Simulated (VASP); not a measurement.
## Ti2C: electric field gradients with r2SCAN

Ti2C:

```
Ti C
1.0
     1.54070    0.88952    4.81377
    -1.54070    0.88952    4.81377
     0.00000   -1.77905    4.81377
Ti C
2 1
Direct
  0.08894 0.29894 0.29894
  0.75450 0.75450 0.75450
  0.65655 0.44655 0.44655
```

This cell differs from its parent crystal: shortest bond scaled by 0.58.

- Program: VASP 6.6.1
- Task: electric field gradients
- Functional: r2SCAN
- Potentials or basis: VASP PAW PBE potentials, release 64 (Ti_sv, C)
- Cutoff: 520 eV
- k mesh: 11 × 11 × 11
- Occupations: fermi-dirac, width 0.05 eV
- Spin: no spin polarisation
- Dipole correction: no
- Further INCAR settings: ALGO = Normal; EDIFF = 1e-08; NBANDS = 21

The pressure is 87.4 GPa, the largest force is 52.653 eV/Å and the band gap on the k mesh is zero (bands 14 and 15 overlap by 0.08 eV). The largest electric field gradient by atom is Ti +119.7, +25.7; C +65.4 V/Å².

Forces on the atoms (eV/Å):
```
Ti   37.667  21.747  29.675
Ti   -0.187  -0.108  -2.306
C   -37.480 -21.639 -27.369
```

Stress tensor (GPa, compression positive):
```
130.09  73.61  99.10
 73.61  45.09  57.21
 99.10  57.21  86.91
```

Levels at points of the mesh, in eV from the Fermi level:
| k point | band 10 | band 11 | band 12 | band 13 | band 14 | band 15 | band 16 | band 17 | band 18 | band 19 |
| --- | --- | --- | --- | --- | --- | --- | --- | --- | --- | --- |
| (0.00, 0.00, 0.00) | -6.22 | -5.10 | -2.19 | -1.58 | -0.75 | 0.53 | 1.58 | 1.92 | 2.20 | 3.09 |

Electric field gradients, principal values (V/Å²):
```tsv
atom	least	middle	greatest (by size)
1 Ti	-56.765	-62.906	119.671
2 Ti	-10.922	-14.770	25.692
3 C	-32.643	-32.783	65.427
```

Wall time 24 min on 1 thread of Intel(R) Xeon(R) 6975P-C (Granite Rapids), on a shared host, peak memory 0.47 GiB.

Caveat: the cell differs from its parent crystal (shortest bond scaled by 0.58); atoms lie so close that the PAW spheres overlap strongly, which falsifies energies and pressures; the cell stands under pressure; without QUAD_EFG the Cq values of the log hold for a quadrupole moment of 1 mb, not for the nuclei; the PAW data sets were made with another functional, which shifts forces and pressure a little.
